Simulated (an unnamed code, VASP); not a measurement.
## One calculation of Na2Hg, two programs

The input INCAR:

```
PREC = Accurate ; ENCUT = 1130
EDIFF = 1E-7 ; ISMEAR = 0
SIGMA = 0.1 ; LREAL = False
LASPH = True ; NELM = 120
ALGO = Normal ; ISIF = 3
LWAVE = False ; LCHARG = False
GGA = PE ; IBRION = 2
NSW = 90 ; EDIFFG = -0.04
GGA_COMPAT = False ; NELMIN = 4
```

Contents of KPOINTS:

```
regular mesh
0
Gamma
  6 6 2
```

Contents of POSCAR:

```
Na2Hg
1.0
    3.3981787300      0.0000000000      0.0000000000
   -1.6990893700      2.9429091100      0.0000000000
    0.0000000000      0.0000000000      7.6698062400
Na Hg
2 1
Direct
    0.3333333300      0.6666666700      0.8093705800
    0.6666666700      0.3333333300      0.1906294200
    0.0000000000      0.0000000000      0.0000000000
```

Input for the unnamed code:

```yaml
crystal:
  lattice:
    - [3.39817873, 0.0, 0.0]
    - [-1.69908937, 2.94290911, 0.0]
    - [0.0, 0.0, 7.66980624]
  atoms:
    - { symbol: Na, position: [0.33333333, 0.66666667, 0.80937058] }
    - { symbol: Na, position: [0.66666667, 0.33333333, 0.19062942] }
    - { symbol: Hg, position: [0.0, 0.0, 0.0] }
basis:
  ecutwfc: 420
kpoints:
  mp_grid: { grid: [6, 6, 2] }
hamiltonian:
  xc: pbe
scf:
  occupations: { method: gaussian, width: 0.1 }
  lower_state_search: "off"
output:
  forces: true
  stress: true
  eigenvalues: true
relax:
  adjacent_minimum: "off"
  f_tol: 0.04
  max_steps: 70
  cell: { stress_tol: 0.4 }
```

Alike in both runs: task relaxation of cell and atoms; functional PBE; k mesh 6 × 6 × 2; occupations gaussian, width 0.1 eV; no spin polarisation.

|  | VASP | unnamed code |
| --- | --- | --- |
| version | VASP 6.6.1 | unnamed code |
| potentials or method | VASP PAW PBE potentials, release 64 (Na_sv, Hg_sv_GW) | scalar-relativistic, plane waves, PAW |
| plane-wave cutoff (eV) | 1130 | 420 |
| valence electrons in the cell | 38 | 38 |

VASP gave:

* gap on the k mesh at the Fermi level, each at its own relaxed structure (eV): none
* relaxed volume (Å³/atom): 29.84
* relaxed length of the cell vector where the two differ most in proportion (Å): 3.531

Task: Which values does the unnamed code return?

Result: gap on the k mesh at the Fermi level, each at its own relaxed structure (eV): none; relaxed volume (Å³/atom): 30.80; relaxed length of the cell vector where the two differ most in proportion (Å): 3.594.

A gap of «none» marks a metal or a gap that the smearing closes.

The k mesh is coarse, so the values compare programs but aren't converged. Spin-orbit coupling is off throughout. Noted on VASP's run: the volume moved by over 15 %.

How long it took:

- unnamed code: 4.8 s of wall time on 1 thread of an AMD EPYC 9R45 (Zen 5), started by `dft run input.yaml --threads 1 --pin off --max-ram 2560MiB --backend cpu --events-out ev --progress --plain --runs-dir out`.

Each time is that of a single run on a host shared with other jobs, which can slow it. The unnamed code's time covers its whole relaxation, of 7 steps. The unnamed code was a development build. These times show the scale of the cost.
